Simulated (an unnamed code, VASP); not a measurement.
Two plane-wave programs on Y3AlN4

File INCAR:

```
SYSTEM = Y3AlN4
  PREC = Accurate
  ENCUT = 600
  EDIFF = 1E-6
  ISMEAR = 0
  SIGMA = 0.1
  LREAL = .False.
  LASPH = .True.
  NELM = 100
  ALGO = Normal
  ISIF = 3
  LWAVE = .False.
  LCHARG = .False.
  GGA = PE
  IBRION = 2
  NSW = 90
  EDIFFG = -0.04
```

File KPOINTS:

```
regular mesh
0
Gamma
  6 4 4
  0 0 0
```

File POSCAR:

```
Y3AlN4
1.0
    3.5636893500      0.0000000000      0.0000000000
    0.0000000000      5.0398178000      0.0000000000
    0.0000000000      0.0000000000      7.1273786900
Y Al N
3 1 4
Direct
    0.5000000000      0.5000000000      0.2500000000
    0.0000000000      0.0000000000      0.5000000000
    0.5000000000      0.5000000000      0.7500000000
    0.0000000000      0.0000000000      0.0000000000
    0.0000000000      0.5000000000      0.5000000000
    0.5000000000      0.0000000000      0.7500000000
    0.0000000000      0.5000000000      0.0000000000
    0.5000000000      0.0000000000      0.2500000000
```

Input for the unnamed code:

```yaml
crystal:
  lattice:
    - [3.56368935, 0.0, 0.0]
    - [0.0, 5.0398178, 0.0]
    - [0.0, 0.0, 7.12737869]
  atoms:
    - { symbol: "Y", position: [0.5, 0.5, 0.25] }
    - { symbol: "Y", position: [0.0, 0.0, 0.5] }
    - { symbol: "Y", position: [0.5, 0.5, 0.75] }
    - { symbol: Al, position: [0.0, 0.0, 0.0] }
    - { symbol: "N", position: [0.0, 0.5, 0.5] }
    - { symbol: "N", position: [0.5, 0.0, 0.75] }
    - { symbol: "N", position: [0.0, 0.5, 0.0] }
    - { symbol: "N", position: [0.5, 0.0, 0.25] }
basis:
  ecutwfc: 420
kpoints:
  mp_grid: { grid: [6, 4, 4] }
hamiltonian:
  xc: pbe
scf:
  occupations: { method: gaussian, width: 0.1 }
  lower_state_search: "off"
output:
  forces: true
  stress: true
  eigenvalues: true
relax:
  adjacent_minimum: "off"
  f_tol: 0.04
  max_steps: 70
  cell: { stress_tol: 0.4 }
```

Alike in both runs: task relaxation of cell and atoms; functional PBE; k mesh 6 × 4 × 4; occupations gaussian, width 0.1 eV; no spin polarisation.

```csv
,VASP,unnamed code
version,VASP 6.6.1,unnamed code
potentials or method,"VASP PAW PBE potentials, release 64 (Y_sv, Al, N)","scalar-relativistic, plane waves, PAW"
plane-wave cutoff (eV),600,420
valence electrons in the cell,56,56
```

|  | VASP | unnamed code | unnamed code less VASP |
| --- | --- | --- | --- |
| gap on the k mesh at the Fermi level, each at its own relaxed structure (eV) | 0.42 | 0.43 | +0.010 |
| relaxed volume (Å³/atom) | 13.41 | 13.43 | +0.021 |
| relaxed length of the cell vector where the two differ most in proportion (Å) | 3.335 | 3.338 | +0.0030 |

Noted on VASP's run: the volume moved by over 15 %.

Cost of the runs:

- unnamed code: 71 s of wall time on 1 thread of an Intel Xeon Platinum 8259CL (Skylake/Cascade Lake), started by `dft run input.yaml --threads 1 --pin off --max-ram 2560MiB --backend cpu --events-out ev --progress --plain --runs-dir out`.

Each time is that of a single run on a host shared with other jobs, which can slow it. The unnamed code's time covers its whole relaxation, of 8 steps. The unnamed code was a development build.
